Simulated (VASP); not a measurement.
# Sb2Te4O (I-4) in VASP: single point with PBE

Aim: the single point of Sb2Te4O with PBE.

Program: VASP 6.6.1. These are calculated values, not measurements. Logs are shortened: lines on timing, memory, paths and dates and some standing lists are left out, and cuts for length are marked.

## 1. The cell of the first run

The structure is tetragonal, space group I-4 (No. 82). The conventional cell has a = 6.884 Å, b = 6.884 Å, c = 8.043 Å, α = 90.00°, β = 90.00°, γ = 90.00°. Within 4.1 Å of Sb (site symmetry -4) lie 8 Te at 3.14 to 3.61 Å and 4 Sb at 3.99 Å and 4 O at 3.99 Å. Within 4.1 Å of Sb (site symmetry -4) lie 8 Te at 3.03 to 3.67 Å and 4 Sb at 3.99 Å and 2 O at 4.02 Å. Within 3.2 Å of Te (site symmetry 1) lie 1 O at 2.38 Å and 2 Sb at 3.03 to 3.14 Å. O (site symmetry -4) has 4 Te at 2.38 Å within 3.1 Å.

The cell was built from a structure type or drawn by symmetry, and may not be a known phase.

## 2. Single point, PBE

INCAR reads:

```
SYSTEM = Sb2Te4O
PREC = Accurate
ENCUT = 600
EDIFF = 1E-6
ISMEAR = 0
SIGMA = 0.15
LREAL = .False.
LASPH = .True.
NELM = 120
ALGO = Normal
ISIF = 2
LWAVE = .False.
LCHARG = .False.
GGA = PE
NBANDS = 29
GGA_COMPAT = .False.
```

KPOINTS reads:

```
Automatic mesh
0
Gamma
  3 3 3
  0 0 0
```

POSCAR reads:

```
Sb2Te4O
1.0
   -3.4418892198      3.4418892198      4.0212787699
    3.4418892198     -3.4418892198      4.0212787699
    3.4418892198      3.4418892198     -4.0212787699
Sb Te O
2 4 1
Direct
    0.7500000000      0.2500000000      0.5000000000
    0.5000000000      0.5000000000      0.0000000000
    0.2874818462      0.3973149908      0.4261173527
    0.6026850092      0.0288023619     -0.1098331445
    0.9711976381      0.8613644936      0.5738826473
    0.1386355064      0.7125181538      0.1098331445
    0.0000000000      0.0000000000      0.0000000000
```

Potentials or basis: VASP PAW PBE potentials, release 64 (Sb, Te, O).

The run is started by

```
> cat potpaw_PBE.64/Sb/POTCAR potpaw_PBE.64/Te/POTCAR potpaw_PBE.64/O/POTCAR > POTCAR
> mpirun -np 1 vasp_std > vasp.out
```

OUTCAR:

```text
SYSTEM = Sb2Te4O
   PREC = Accurate
   ENCUT = 600
   EDIFF = 1E-6
   ISMEAR = 0
   LREAL = .False.
   LASPH = .True.
   NELM = 120
   ISIF = 2
   GGA = PE

 ion  position               nearest neighbor table
   1  0.750  0.250  0.500-   5 3.14   4 3.14   6 3.14   3 3.14   3 3.61   6 3.61   4 3.61   5 3.61

   2  0.500  0.500  0.000-   3 3.03   4 3.03   5 3.03   6 3.03   5 3.67   4 3.67   6 3.67   3 3.67

   3  0.287  0.397  0.426-   7 2.38   2 3.03   1 3.14   4 3.35   6 3.35   1 3.61   2 3.67   6 3.67
                             4 3.67
   4  0.603  0.029  0.890-   7 2.38   2 3.03   1 3.14   5 3.35   3 3.35   1 3.61   2 3.67   3 3.67
                             5 3.67
   5  0.971  0.861  0.574-   7 2.38   2 3.03   1 3.14   4 3.35   6 3.35   1 3.61   2 3.67   6 3.67
                             4 3.67
   6  0.139  0.713  0.110-   7 2.38   2 3.03   1 3.14   5 3.35   3 3.35   1 3.61   2 3.67   3 3.67
                             5 3.67
   7  0.000  0.000  0.000-   6 2.38   3 2.38   5 2.38   4 2.38

  LATTYP: Found a body centered tetragonal cell.
 ALAT       =     6.8837784396
 C/A-ratio  =     1.1683347467

  Lattice vectors:

 A1 = (  -3.4418892198,   3.4418892198,   4.0212787699)
 A2 = (   3.4418892198,  -3.4418892198,   4.0212787699)
 A3 = (   3.4418892198,   3.4418892198,  -4.0212787699)

Analysis of symmetry for initial positions (statically):
=====================================================================
 Subroutine PRICEL returns:
 Original cell was already a primitive cell.

 Routine SETGRP: Setting up the symmetry group for a
 body centered tetragonal supercell.

 Subroutine GETGRP returns: Found  4 space group operations
 (whereof  4 operations were pure point group operations)
 out of a pool of 16 trial point group operations.

The static configuration has the point symmetry S_4 .

Analysis of symmetry for dynamics (positions and initial velocities):
=====================================================================
 Subroutine PRICEL returns:
 Original cell was already a primitive cell.

 Routine SETGRP: Setting up the symmetry group for a
 body centered tetragonal supercell.

 Subroutine GETGRP returns: Found  4 space group operations
 (whereof  4 operations were pure point group operations)
 out of a pool of 16 trial point group operations.

The dynamic configuration has the point symmetry S_4 .

 Subroutine INISYM returns: Found  4 space group operations
 (whereof  4 operations are pure point group operations),
 and found     1 'primitive' translations

----------------------------------------------------------------------------------------

                                     Primitive cell

  volume of cell :     190.5539

  direct lattice vectors                    reciprocal lattice vectors
    -3.441889220  3.441889220  4.021278770     0.000000000  0.145269057  0.124338557
     3.441889220 -3.441889220  4.021278770     0.145269057  0.000000000  0.124338557
     3.441889220  3.441889220 -4.021278770     0.145269057  0.145269057  0.000000000

  length of vectors
     6.313785374  6.313785374  6.313785374     0.191214998  0.191214998  0.205441470

  position of ions in fractional coordinates (direct lattice)
     0.750000000  0.250000000  0.500000000
     0.500000000  0.500000000  0.000000000
     0.287481846  0.397314991  0.426117353
     0.602685009  0.028802362  0.890166855
     0.971197638  0.861364494  0.573882647
     0.138635506  0.712518154  0.109833145
     0.000000000  0.000000000  0.000000000

  ion indices of the primitive-cell ions
   primitive index   ion index
                 1           1
                 2           2
                 3           3
                 4           4
                 5           5
                 6           6
                 7           7

----------------------------------------------------------------------------------------

 KPOINTS: Automatic mesh

Automatic generation of k-mesh.
 Grid dimensions read from file:
 generate k-points for:    3    3    3

 Generating k-lattice:

  Cartesian coordinates                     Fractional coordinates (reciprocal lattice)
     0.000000000  0.048423019  0.041446186     0.333333333  0.000000000  0.000000000
     0.048423019  0.000000000  0.041446186     0.000000000  0.333333333  0.000000000
     0.048423019  0.048423019  0.000000000     0.000000000  0.000000000  0.333333333

  Length of vectors
     0.063738333  0.063738333  0.068480490

  Shift w.r.t. Gamma in fractional coordinates (k-lattice)
     0.000000000  0.000000000  0.000000000

 Subroutine IBZKPT returns following result:
 ===========================================

 Found      6 irreducible k-points:

 Following reciprocal coordinates:
            Coordinates               Weight
  0.000000  0.000000  0.000000      1.000000
  0.333333  0.000000 -0.000000      8.000000
  0.333333  0.333333 -0.000000      8.000000
 -0.333333  0.333333  0.000000      4.000000
 -0.333333  0.333333  0.333333      4.000000
 -0.333333 -0.333333  0.333333      2.000000
   k-points           NKPTS =      6   k-points in BZ     NKDIM =      6   number of bands    NBANDS=     29
   number of dos      NEDOS =    301   number of ions     NIONS =      7
   total plane-waves  NPLWV = 125000
   dimension x,y,z NGX =    50 NGY =   50 NGZ =   50
   dimension x,y,z NGXF=   100 NGYF=  100 NGZF=  100
   ions per type =               2   4   1
   NGX,Y,Z   is equivalent  to a cutoff of  13.17, 13.17, 13.17 a.u.
   NGXF,Y,Z  is equivalent  to a cutoff of  26.33, 26.33, 26.33 a.u.
 SYSTEM =  Sb2Te4O
   PREC   = accura    normal or accurate (medium, high low for compatibility)
   ISTART =      0    job   : 0-new  1-cont  2-samecut
   ICHARG =      2    charge: 1-file 2-atom 10-const
   ISPIN  =      1    spin polarized calculation?
   LNONCOLLINEAR =      F non collinear calculations
   LSORBIT =      F    spin-orbit coupling
   LASPH  =      T    aspherical Exc in radial PAW
   ENCUT  =  600.0 eV  44.10 Ry    6.64 a.u.  12.61 12.61 12.61*2*pi/ulx,y,z
   NELM   =    120;   NELMIN=  2; NELMDL= -5     # of ELM steps
   EDIFF  = 0.1E-05   stopping-criterion for ELM
   LREAL  =      F    real-space projection
[... 7 lines left out ...]
   TEBEG  =    0.0;   TEEND  =   0.0 temperature during run
   PSTRESS=    0.0 pullay stress
   NELECT =      40.0000    total number of electrons
   NUPDOWN=      -1.0000    fix difference up-down
   EMIN   =  10.00;   EMAX   =-10.00  energy-range for DOS
   EFERMI =   0.00;   METHOD = LEGACY
   ISMEAR =     0;   SIGMA  =   0.15  broadening in eV -4-tet -1-fermi 0-gaus
   EFERMI_NEDOS =   21; number of points for ismear=-14 and -15
   IALGO  =     38    algorithm
   IMIX   =      4    mixing-type and parameters
     AMIX     =   0.40;   BMIX     =  1.00
     AMIX_MAG =   1.60;   BMIX_MAG =  1.00
  volume/ion in A,a.u.               =      27.22       183.70
  Fermi-wavevector in a.u.,A,eV,Ry     =   0.972946  1.838602 12.879607  0.946624
  Thomas-Fermi vector in A             =   2.103286
   LORBIT       =      0    0 simple, 1 ext, 2 COOP (PROOUT), +10 PAW based schemes
   GGA     = PE    functional components
   LHFCALC =     F    Hartree Fock is set to
   AEXX    =    0.0000 exact exchange contribution
   IVDW    =     0    specifies the selected vdW correction
   LEPSILON=     F    determine dielectric tensor
   LRPA    =     F    only Hartree local field effects (RPA)
 non-spin polarized calculation
 Gauss-broadening in eV      SIGMA  =   0.15
  energy-cutoff  :      600.00
  volume of cell :      190.55
 maximum number of plane-waves:      6384
 NGX is ok and might be reduce to    50
   NGX = 25   NGY = 25   NGZ = 25

 number of electron      39.9999995 magnetization

 Free energy of the ion-electron system (eV)
  ---------------------------------------------------
  ext. energy  EPLUGINS =         0.00000000
  ---------------------------------------------------
  free energy    TOTEN  =       -25.14031844 eV

  energy without entropy =      -25.10838623  energy(sigma->0) =      -25.12435234

 E-fermi :   7.0611     XC(G=0):  -9.7145

 val. band max:        6.9099242671   @ k =   0.3333   0.0000  -0.0000
 cond. band min:       7.1332531408   @ k =   0.0000   0.0000   0.0000
 fundamental gap:      0.2233288737
 Fermi energy:         7.0610754850

 k-point     1 :       0.0000    0.0000    0.0000
  band No.  band energies     occupation
      1     -11.6909      2.00000
      2      -5.8336      2.00000
      3      -4.1977      2.00000
      4      -4.1977      2.00000
      5      -3.4418      2.00000
      6      -1.7873      2.00000
[... 21 lines left out ...]
     28      10.4866      0.00000
     29      11.7043      0.00000

 k-point     2 :       0.3333    0.0000   -0.0000
  band No.  band energies     occupation
      1     -11.6803      2.00000
      2      -5.5680      2.00000
      3      -4.5553      2.00000
      4      -4.1593      2.00000
      5      -3.7260      2.00000
      6      -1.9881      2.00000
[... 21 lines left out ...]
     28      10.1681      0.00000
     29      12.2022      0.00000

 k-point     3 :       0.3333    0.3333   -0.0000
  band No.  band energies     occupation
      1     -11.6743      2.00000
      2      -5.1965      2.00000
      3      -4.8448      2.00000
      4      -4.3932      2.00000
      5      -3.8633      2.00000
      6      -1.9012      2.00000
[... 21 lines left out ...]
     28      10.0003      0.00000
     29      11.9795      0.00000

 k-point     4 :      -0.3333    0.3333    0.0000
  band No.  band energies     occupation
      1     -11.6786      2.00000
      2      -5.5371      2.00000
      3      -4.5012      2.00000
      4      -4.1229      2.00000
      5      -3.9714      2.00000
      6      -1.9285      2.00000
[... 21 lines left out ...]
     28      10.4817      0.00000
     29      11.8805      0.00000

 k-point     5 :      -0.3333    0.3333    0.3333
  band No.  band energies     occupation
      1     -11.6721      2.00000
      2      -5.2207      2.00000
      3      -4.6923      2.00000
      4      -4.3741      2.00000
      5      -3.8881      2.00000
      6      -2.2256      2.00000
[... 21 lines left out ...]
     28       9.7779      0.00000
     29      11.8259      0.00000

 k-point     6 :      -0.3333   -0.3333    0.3333
  band No.  band energies     occupation
      1     -11.6739      2.00000
      2      -5.2823      2.00000
      3      -4.5092      2.00000
      4      -4.5092      2.00000
      5      -3.7823      2.00000
      6      -2.3964      2.00000
[... 21 lines left out ...]
     28       9.7153      0.00000
     29      12.0855      0.00000

------------------------ aborting loop because EDIFF is reached ----------------------------------------

  FORCE on cell =-STRESS in cart. coord.  units (eV):
  Direction    XX          YY          ZZ          XY          YZ          ZX
  --------------------------------------------------------------------------------------
  -------------------------------------------------------------------------------------
  Total        0.3467570      0.3467570     -0.2511887      0.0000005      0.0000000      0.0000000
  in kB        2.9155325      2.9155325     -2.1119943      0.0000040      0.0000000      0.0000000
  external PRESSURE =       1.2396902 kB  Pullay stress =       0.0000000 kB

 VOLUME and BASIS-vectors are now :
 -----------------------------------------------------------------------------
  energy-cutoff  :      600.00
  volume of cell :      190.55
      direct lattice vectors                 reciprocal lattice vectors
    -3.441889220  3.441889220  4.021278770     0.000000000  0.145269057  0.124338557
     3.441889220 -3.441889220  4.021278770     0.145269057  0.000000000  0.124338557
     3.441889220  3.441889220 -4.021278770     0.145269057  0.145269057  0.000000000

 POSITION                                       TOTAL-FORCE (eV/Angst)
 -----------------------------------------------------------------------------------
      0.00000      3.44189      2.01064        -0.000000      0.000000      0.000000
      0.00000      0.00000      4.02128        -0.000000      0.000000      0.000000
      1.84468      1.08862      1.04022        -0.000594      0.011282      0.064019
      1.08862      5.03910     -1.04022         0.011282      0.000594     -0.064019
      1.59721      2.35327      5.06150         0.000594     -0.011282      0.064019
      2.35327     -1.59721      2.98106        -0.011282     -0.000594     -0.064019
      0.00000      0.00000      0.00000        -0.000000      0.000000      0.000000
 -----------------------------------------------------------------------------------
    total drift:                               -0.000001     -0.000000     -0.000000

  FREE ENERGIE OF THE ION-ELECTRON SYSTEM (eV)
  ---------------------------------------------------
  free  energy   TOTEN  =       -25.1403184404 eV

  energy  without entropy=      -25.1083862305  energy(sigma->0) =      -25.12435234
```

Run time: 1.8 min. Hardware: 1 thread of Intel Xeon 8259CL, shared host; peak memory 0.36 GiB.

What came out:

```
Free energy            : -25.1403 eV
Pressure               : 0.1 GPa
Largest force          : 0.065 eV/Å
Band gap on the k mesh : zero (bands 20 and 21 overlap by 0.85 eV)
```

Forces in eV/Å, atoms in the order of the input:
```
Sb   0.000  0.000  0.000
Sb   0.000  0.000  0.000
Te  -0.001  0.011  0.064
Te   0.011  0.001 -0.064
Te   0.001 -0.011  0.064
Te  -0.011 -0.001 -0.064
O    0.000  0.000  0.000
```

Stress tensor (GPa, compression positive):
```
 0.29  0.00  0.00
 0.00  0.29  0.00
 0.00  0.00 -0.21
```

Levels at points of the mesh, in eV from the Fermi level:
```csv
k point,band 18,band 19,band 20,band 21,band 22,band 23
"(0.00, 0.00, 0.00)",-1.94,0.07,0.52,0.75,0.75,1.06
```

Caveat: the k points lie up to 0.40 Å⁻¹ apart, too coarse for converged energies and pressures of a metal; spin-orbit coupling is left out, which moves the levels of the heavy elements.
